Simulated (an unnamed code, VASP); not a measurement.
**One calculation of K, two programs**

```
K
1.0
    -2.69271    2.69271    2.52748
     2.69271   -2.69271    2.52748
     2.69271    2.69271   -2.52748
K
1
Direct
  0.00000 0.00000 0.00000
```

Alike in both runs: functional PBE; k mesh 8 × 8 × 8; occupations gaussian, width 0.1 eV; no spin polarisation.

The unnamed code relaxed the structure, and its values are those at the end. VASP's run is a single point on that final structure, the one shown.

|  | VASP | unnamed code |
| --- | --- | --- |
| version | VASP 6.6.1 | unnamed code |
| potentials or method | VASP PAW PBE potentials, release 64 (K_sv) | scalar-relativistic, plane waves, PAW |
| plane-wave cutoff (eV) | 500 | 420 |
| valence electrons in the cell | 9 | 9 |

```csv
,VASP,unnamed code,unnamed code less VASP
gap on the k mesh at the Fermi level (eV),none,none,-
pressure (GPa),0.0,0.0,+0.01
```

A gap of «none» marks a metal or a gap that the smearing closes.

Run times:

|  | unnamed code | VASP |
| --- | --- | --- |
| wall time | 27 s | not given |
| run on | 1 thread | 1 core |
| processor | not recorded | Intel Xeon 8259CL |
| launch command | `dft run input.yaml --threads 1 --pin off --max-ram 1331MiB --backend cpu --events-out ev --progress --plain --runs-dir out` | `mpirun -np 1 vasp_std > vasp.out` |

Each run was timed once on a shared host, so it is rough. The unnamed code's time covers its whole relaxation, of 12 steps. The unnamed code was a development build.
